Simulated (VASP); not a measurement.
# CeMn (Fm-3m) in VASP: single point with PBE

Aim: the single point of CeMn with PBE.

Everything below comes from runs of VASP 6.6.1. Logs are shortened: lines on timing, memory, paths and dates and some standing lists are left out, and cuts for length are marked.

## Step 1: The cell of the first run

The structure is cubic, space group Fm-3m (No. 225). The conventional cell has a = 5.476 Å, b = 5.476 Å, c = 5.476 Å, α = 90.00°, β = 90.00°, γ = 90.00°. Ce (site symmetry m-3m) has 6 Mn at 2.74 Å within 3.6 Å. Mn (site symmetry m-3m) has 6 Ce at 2.74 Å within 3.6 Å.

## Step 2: Single point, PBE

The input, POSCAR:

```
CeMn
1.0
    0.0000000000      2.7378290000      2.7378290000
    2.7378290000      0.0000000000      2.7378290000
    2.7378290000      2.7378290000      0.0000000000
Ce Mn
1 1
Direct
    0.0000000000      0.0000000000      0.0000000000
    0.5000000000      0.5000000000      0.5000000000
```

The input, INCAR.step1:

```
SYSTEM = CeMn
PREC = Accurate ; ENCUT = 400
EDIFF = 1E-6 ; ISMEAR = -1
SIGMA = 0.1 ; LREAL = .False.
LASPH = .True. ; NELM = 200
ALGO = Normal ; ISIF = 2
LWAVE = .False. ; LCHARG = .True.
LMAXMIX = 6 ; GGA = PE
NBANDS = 20 ; GGA_COMPAT = .False.
NEDOS = 2001 ; LORBIT = 11
```

The input, KPOINTS.step1:

```
Automatic mesh
0
Gamma
  7 7 7
  0 0 0
```

The input, INCAR.step2:

```
SYSTEM = CeMn
PREC = Accurate ; ENCUT = 400
EDIFF = 1E-6 ; ISMEAR = -5
SIGMA = 0.1 ; LREAL = .False.
LASPH = .True. ; NELM = 200
ALGO = Normal ; ISIF = 2
LWAVE = .False. ; LCHARG = .False.
LMAXMIX = 6 ; GGA = PE
LORBIT = 11 ; NBANDS = 20
NEDOS = 1001 ; ICHARG = 11
GGA_COMPAT = .False.
```

The input, KPOINTS.step2:

```
Automatic mesh
0
Gamma
  11 11 11
  0 0 0
```

Potentials or basis: VASP PAW PBE potentials, release 64 (Ce, Mn_pv).

The run is started by

```sh
cat potpaw_PBE.64/Ce/POTCAR potpaw_PBE.64/Mn_pv/POTCAR > POTCAR
cp INCAR.step1 INCAR
cp KPOINTS.step1 KPOINTS
mpirun -np 1 vasp_std > vasp.out
cp INCAR.step2 INCAR
cp KPOINTS.step2 KPOINTS
mpirun -np 1 vasp_std > vasp.out
```

OUTCAR:

```text
SYSTEM = CeMn
   PREC = Accurate
   ENCUT = 400
   EDIFF = 1E-6
   ISMEAR = -5
   LREAL = .False.
   LASPH = .True.
   NELM = 200
   ISIF = 2
   GGA = PE
   LORBIT = 11
   ICHARG = 11

 ion  position               nearest neighbor table
   1  0.000  0.000  0.000-   2 2.74   2 2.74   2 2.74   2 2.74   2 2.74   2 2.74
   2  0.500  0.500  0.500-   1 2.74   1 2.74   1 2.74   1 2.74   1 2.74   1 2.74

  LATTYP: Found a face centered cubic cell.
 ALAT       =     5.4756580000

  Lattice vectors:

 A1 = (   0.0000000000,   2.7378290000,   2.7378290000)
 A2 = (   2.7378290000,   0.0000000000,   2.7378290000)
 A3 = (   2.7378290000,   2.7378290000,   0.0000000000)

Analysis of symmetry for initial positions (statically):
=====================================================================
 Subroutine PRICEL returns:
 Original cell was already a primitive cell.

 Routine SETGRP: Setting up the symmetry group for a
 face centered cubic supercell.

 Subroutine GETGRP returns: Found 48 space group operations
 (whereof 48 operations were pure point group operations)
 out of a pool of 48 trial point group operations.

The static configuration has the point symmetry O_h .

Analysis of symmetry for dynamics (positions and initial velocities):
=====================================================================
 Subroutine PRICEL returns:
 Original cell was already a primitive cell.

 Routine SETGRP: Setting up the symmetry group for a
 face centered cubic supercell.

 Subroutine GETGRP returns: Found 48 space group operations
 (whereof 48 operations were pure point group operations)
 out of a pool of 48 trial point group operations.

The dynamic configuration has the point symmetry O_h .

 Subroutine INISYM returns: Found 48 space group operations
 (whereof 48 operations are pure point group operations),
 and found     1 'primitive' translations

----------------------------------------------------------------------------------------

                                     Primitive cell

  volume of cell :      41.0439

  direct lattice vectors                    reciprocal lattice vectors
     0.000000000  2.737829000  2.737829000    -0.182626453  0.182626453  0.182626453
     2.737829000  0.000000000  2.737829000     0.182626453 -0.182626453  0.182626453
     2.737829000  2.737829000  0.000000000     0.182626453  0.182626453 -0.182626453

  length of vectors
     3.871874903  3.871874903  3.871874903     0.316318296  0.316318296  0.316318296

  position of ions in fractional coordinates (direct lattice)
     0.000000000  0.000000000  0.000000000
     0.500000000  0.500000000  0.500000000

  ion indices of the primitive-cell ions
   primitive index   ion index
                 1           1
                 2           2

----------------------------------------------------------------------------------------

 KPOINTS: Automatic mesh

Automatic generation of k-mesh.
 Grid dimensions read from file:
 generate k-points for:   11   11   11

 Generating k-lattice:

  Cartesian coordinates                     Fractional coordinates (reciprocal lattice)
    -0.016602405  0.016602405  0.016602405     0.090909091  0.000000000  0.000000000
     0.016602405 -0.016602405  0.016602405     0.000000000  0.090909091  0.000000000
     0.016602405  0.016602405 -0.016602405     0.000000000  0.000000000  0.090909091

  Length of vectors
     0.028756209  0.028756209  0.028756209

  Shift w.r.t. Gamma in fractional coordinates (k-lattice)
     0.000000000  0.000000000  0.000000000

 TETIRR: Found    201 inequivalent tetrahedra from     7986

 Subroutine IBZKPT returns following result:
 ===========================================

 Found     56 irreducible k-points:

 Following reciprocal coordinates:
            Coordinates               Weight
  0.000000  0.000000  0.000000      1.000000
  0.090909  0.000000  0.000000      8.000000
  0.181818  0.000000  0.000000      8.000000
  0.272727  0.000000  0.000000      8.000000
  0.363636  0.000000  0.000000      8.000000
  0.454545  0.000000  0.000000      8.000000
[... 16 lines left out ...]
 -0.272727  0.181818  0.000000     24.000000
 -0.181818  0.181818  0.000000     12.000000
 [... further k-points ...]
   k-points           NKPTS =     56   k-points in BZ     NKDIM =     56   number of bands    NBANDS=     20
   number of dos      NEDOS =   1001   number of ions     NIONS =      2
   total plane-waves  NPLWV =  21952
   dimension x,y,z NGX =    28 NGY =   28 NGZ =   28
   dimension x,y,z NGXF=    56 NGYF=   56 NGZF=   56
   ions per type =               1   1
   NGX,Y,Z   is equivalent  to a cutoff of  12.02, 12.02, 12.02 a.u.
   NGXF,Y,Z  is equivalent  to a cutoff of  24.04, 24.04, 24.04 a.u.
 SYSTEM =  CeMn
   PREC   = accura    normal or accurate (medium, high low for compatibility)
   ISTART =      0    job   : 0-new  1-cont  2-samecut
   ICHARG =     11    charge: 1-file 2-atom 10-const
   ISPIN  =      1    spin polarized calculation?
   LNONCOLLINEAR =      F non collinear calculations
   LSORBIT =      F    spin-orbit coupling
   LASPH  =      T    aspherical Exc in radial PAW
   ENCUT  =  400.0 eV  29.40 Ry    5.42 a.u.   6.31  6.31  6.31*2*pi/ulx,y,z
   NELM   =    200;   NELMIN=  2; NELMDL=  0     # of ELM steps
   EDIFF  = 0.1E-05   stopping-criterion for ELM
   LREAL  =      F    real-space projection
   EDIFFG = 0.1E-04   stopping-criterion for IOM
   NSW    =      0    number of steps for IOM
   IBRION =     -1    ionic relax: 0-MD 1-quasi-New 2-CG
   NFREE  =      0    steps in history (QN), initial steepest desc. (CG)
   ISIF   =      2    stress and relaxation
   ISYM   =      2    0-nonsym 1-usesym 2-fastsym
   POTIM  = 0.5000    time-step for ionic-motion
   TEBEG  =    0.0;   TEEND  =   0.0 temperature during run
   PSTRESS=    0.0 pullay stress
   NELECT =      25.0000    total number of electrons
   NUPDOWN=      -1.0000    fix difference up-down
   EMIN   =  10.00;   EMAX   =-10.00  energy-range for DOS
   EFERMI =   0.00;   METHOD = LEGACY
   ISMEAR =    -5;   SIGMA  =   0.10  broadening in eV -4-tet -1-fermi 0-gaus
   EFERMI_NEDOS =   21; number of points for ismear=-14 and -15
   IALGO  =     38    algorithm
   IMIX   =      4    mixing-type and parameters
     AMIX     =   0.40;   BMIX     =  1.00
     AMIX_MAG =   1.60;   BMIX_MAG =  1.00
  volume/ion in A,a.u.               =      20.52       138.49
  Fermi-wavevector in a.u.,A,eV,Ry     =   1.387731  2.622431 26.202050  1.925796
  Thomas-Fermi vector in A             =   2.511924
   LORBIT       =     11    0 simple, 1 ext, 2 COOP (PROOUT), +10 PAW based schemes
   GGA     = PE    functional components
   LHFCALC =     F    Hartree Fock is set to
   AEXX    =    0.0000 exact exchange contribution
   IVDW    =     0    specifies the selected vdW correction
   LEPSILON=     F    determine dielectric tensor
   LRPA    =     F    only Hartree local field effects (RPA)
 non-spin polarized calculation
 Fermi weights with tetrahedron method with Bloechl corrections
  energy-cutoff  :      400.00
  volume of cell :       41.04
 maximum number of plane-waves:       757
 NGX is ok and might be reduce to    28

 number of electron      24.9999989 magnetization

 Free energy of the ion-electron system (eV)
  ---------------------------------------------------
  ext. energy  EPLUGINS =         0.00000000
  ---------------------------------------------------
  free energy    TOTEN  =       -13.53557022 eV

  energy without entropy =      -13.53557022  energy(sigma->0) =      -13.53557022

 E-fermi :   8.0288     XC(G=0): -11.5211

 val. band max:        8.1048269841   @ k =  -0.3636   0.3636   0.1818
 cond. band min:       8.0433759114   @ k =   0.4545   0.3636   0.0909
 fundamental gap:     -0.0614510726
 Fermi energy:         8.0288152483

 k-point     1 :       0.0000    0.0000    0.0000
  band No.  band energies     occupation
      1     -38.9548      2.00000
      2     -38.9548      2.00000
      3     -38.9548      2.00000
      4     -25.7403      2.00000
      5      -8.1516      2.00000
      6      -8.1516      2.00000
[... 12 lines left out ...]
     19       9.3503      0.00000
     20       9.3503      0.00000

 k-point     2 :       0.0909    0.0000    0.0000
  band No.  band energies     occupation
      1     -38.9558      2.00000
      2     -38.9551      2.00000
      3     -38.9551      2.00000
      4     -25.7307      2.00000
      5      -8.2448      2.00000
      6      -8.1693      2.00000
[... 12 lines left out ...]
     19       9.3603      0.00000
     20       9.3603      0.00000

 k-point     3 :       0.1818    0.0000    0.0000
  band No.  band energies     occupation
      1     -38.9579      2.00000
      2     -38.9552      2.00000
      3     -38.9552      2.00000
      4     -25.7035      2.00000
      5      -8.4849      2.00000
      6      -8.2163      2.00000
[... 12 lines left out ...]
     19       9.3932      0.00000
     20       9.3932      0.00000

 k-point     4 :       0.2727    0.0000    0.0000
  band No.  band energies     occupation
      1     -38.9607      2.00000
      2     -38.9557      2.00000
      3     -38.9557      2.00000
      4     -25.6683      2.00000
      5      -8.7805      2.00000
      6      -8.2768      2.00000
[... 429 lines left out ...]
 k-point    23 :      -0.2727    0.1818    0.0000
  band No.  band energies     occupation
      1     -38.9617      2.00000
      2     -38.9573      2.00000
      3     -38.9557      2.00000
      4     -25.6297      2.00000
      5      -8.9323      2.00000
      6      -8.4841      2.00000
[... 12 lines left out ...]
     19       9.5472      0.00000
     20       9.5692      0.00000

 k-point    24 :      -0.1818    0.1818    0.0000
  band No.  band energies     occupation
      1     -38.9604      2.00000
      2     -38.9568      2.00000
      3     -38.9555      2.00000
      4     -25.6583      2.00000
      5      -8.7718      2.00000
      6      -8.3864      2.00000
[... 12 lines left out ...]
     19       9.4613      0.00000
     20       9.4871      0.00000

 [... further k-points ...]

------------------------ aborting loop because EDIFF is reached ----------------------------------------

  FORCE on cell =-STRESS in cart. coord.  units (eV):
  Direction    XX          YY          ZZ          XY          YZ          ZX
  --------------------------------------------------------------------------------------
  -------------------------------------------------------------------------------------
  Total       -1.1783027     -1.1783027     -1.1783027      0.0000000     -0.0000000      0.0000000
  in kB      -45.9958357    -45.9958357    -45.9958357      0.0000000     -0.0000000      0.0000000
  external PRESSURE =     -45.9958357 kB  Pullay stress =       0.0000000 kB

 VOLUME and BASIS-vectors are now :
 -----------------------------------------------------------------------------
  energy-cutoff  :      400.00
  volume of cell :       41.04
      direct lattice vectors                 reciprocal lattice vectors
     0.000000000  2.737829000  2.737829000    -0.182626453  0.182626453  0.182626453
     2.737829000  0.000000000  2.737829000     0.182626453 -0.182626453  0.182626453
     2.737829000  2.737829000  0.000000000     0.182626453  0.182626453 -0.182626453

 POSITION                                       TOTAL-FORCE (eV/Angst)
 -----------------------------------------------------------------------------------
      0.00000      0.00000      0.00000        -0.000000     -0.000000     -0.000000
      2.73783      2.73783      2.73783         0.000000      0.000000      0.000000
 -----------------------------------------------------------------------------------
    total drift:                                0.000000      0.000000      0.000000

  FREE ENERGIE OF THE ION-ELECTRON SYSTEM (eV)
  ---------------------------------------------------
  free  energy   TOTEN  =       -13.5355702170 eV

  energy  without entropy=      -13.5355702170  energy(sigma->0) =      -13.53557022

 total charge

# of ion       s       p       d       f       tot
--------------------------------------------------
    1        2.078   5.580   1.263   0.998   9.919
    2        0.398   6.101   5.395   0.000  11.894
--------------------------------------------------
tot          2.476  11.681   6.657   0.998  21.812
```

Wall time 67 s (1 thread of Intel Xeon 8259CL, shared host); peak memory 0.18 GiB.

What came out:

```
Valence electrons inside the program's atomic spheres : Ce 9.92; Mn 11.89
```

Levels at points of the mesh, in eV from the Fermi level:
| k point | band 11 | band 12 | band 13 | band 14 | band 15 | band 16 |
| --- | --- | --- | --- | --- | --- | --- |
| (0.00, 0.00, 0.00) | -1.54 | -1.54 | -1.54 | 0.75 | 0.91 | 0.91 |

Caveat: spin-orbit coupling is left out, which moves the levels of the heavy elements; the run has no spin polarisation; semilocal functionals describe open f shells poorly, which spoils levels, moments and volumes; tetrahedron occupations give inexact forces and stress in metals. Spin polarisation is off, so any magnetic state and its effect on volume and gap are missing.
